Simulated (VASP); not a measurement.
**Ge2Sb2Te5: single point with PBE**

Ge2Sb2Te5:

```xyz
9
Lattice="4.1663 0.0000 0.0000 -2.0832 3.6082 0.0000 0.0000 0.0000 16.6308" Properties=species:S:1:pos:R:3 pbc="T T T"
Te    2.0832    1.2027    7.0415
Te    0.0000    2.4054    9.5894
Te    0.0000    2.4054    3.3159
Te    2.0832    1.2027   13.3149
Te    0.0000    0.0000    0.0000
Sb    0.0000    0.0000    5.3124
Sb    0.0000    0.0000   11.3184
Ge    2.0832    1.2027    1.6822
Ge    0.0000    2.4054   14.9486
```

```
Program                : VASP 6.6.1
Task                   : single point
Functional             : PBE
Potentials or basis    : VASP PAW PBE potentials, release 64 (Te, Sb, Ge_d)
Cutoff                 : 520 eV
k mesh                 : 5 × 5 × 2
Occupations            : fermi-dirac, width 0.05 eV
Spin                   : no spin polarisation
Dipole correction      : no
Further INCAR settings : ALGO = Normal; EDIFF = 1e-07; NBANDS = 44
```

```json
{
 "Pressure": "5.0 GPa",
 "Largest force": "0.031 eV/Å",
 "Band gap on the k mesh": "zero (filled and empty bands touch)"
}
```

Forces on the atoms (eV/Å):
```
Te   0.000  0.000  0.028
Te   0.000  0.000 -0.028
Te   0.000  0.000  0.009
Te   0.000  0.000 -0.009
Te   0.000  0.000  0.000
Sb   0.000  0.000 -0.031
Sb   0.000  0.000  0.031
Ge   0.000  0.000 -0.002
Ge   0.000  0.000  0.002
```

Levels at points of the mesh, in eV from the Fermi level:
```csv
k point,band 32,band 33,band 34,band 35,band 36,band 37
"(0.00, 0.00, 0.00)",-1.10,-0.86,0.01,0.01,0.09,0.25
"(0.00, 0.00, 0.50)",-1.47,-0.68,-0.12,0.28,0.28,0.38
```

Run time: 3.9 min on 1 thread of Intel(R) Xeon(R) Platinum 8259CL CPU @ 2.50GHz (Skylake/Cascade Lake), with other jobs on the host, peak memory 0.4 GiB.

Caveat: the cell stands under pressure; spin-orbit coupling is left out, which moves the levels of the heavy elements.
